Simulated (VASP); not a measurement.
Input of a VASP 6.6.1 run:

The input INCAR:

```
  PREC = Accurate
  ENCUT = 600
  EDIFF = 1E-8
  ISMEAR = -1
  SIGMA = 0.15
  LREAL = False
  LASPH = True
  NELM = 100
  ALGO = Fast
  ISIF = 3
  LWAVE = False
  LCHARG = False
  GGA = PS
  NBANDS = 13
  IBRION = 6
  NFREE = 2
  POTIM = 0.015
  NSW = 1
```

KPOINTS

```
regular mesh
0
Gamma
  20 20 20
```

The input POSCAR:

```
W
1.0
    0.0000000000      1.9363553662      1.9363553662
    1.9363553662      0.0000000000      1.9363553662
    1.9363553662      1.9363553662      0.0000000000
W
1
Direct
    0.0000000000      0.0000000000      0.0000000000
```

Potentials or basis: VASP PAW PBE potentials, release 64 (W_sv).

The run is started by

```console
$ cat potpaw_PBE.64/W_sv/POTCAR > POTCAR
$ mpirun -np 1 vasp_std > vasp.out
```

**Question.** Predict the elastic constants C11, C12, C44.

**Answer.** 234, 541, -44 GPa.

**Question.** Estimate the Voigt bulk modulus.

**Answer.** 439 GPa.

Clamped-ion elastic tensor (GPa):
```
234 541 541   0   0   0
541 234 541   0   0   0
541 541 234   0   0   0
  0   0   0 -44   0   0
  0   0   0   0 -44   0
  0   0   0   0   0 -44
```

Pressure term: the cell is under a pressure of 36.4 GPa, the mean of the first three numbers on OUTCAR's first "in kB" line. By the convention of its IBRION = 6 tables, VASP leaves the pressure out of the nine constants of the upper-left block (C11, C12, …, C33). The slopes of stress against strain, which give the moduli and decide stability, include it. So 36.4 GPa was added to those nine, and the others, such as C44, are unchanged. That makes C11 234 GPa in place of 197, and the Voigt bulk modulus 439 GPa in place of 402.

Caveat: the cell is under stress, which shifts elastic constants; the elastic tensor has a negative eigenvalue, so either the cell is unstable as it stands or the mesh is too thin; the PAW data sets were made with another functional, which shifts forces and pressure a little.

Cost: the PBEsol elastic-constant run behind this needed 20 min of wall time on one MPI rank of Intel Xeon 6975P-C (Granite Rapids). The host was shared with other jobs, which can slow a run.
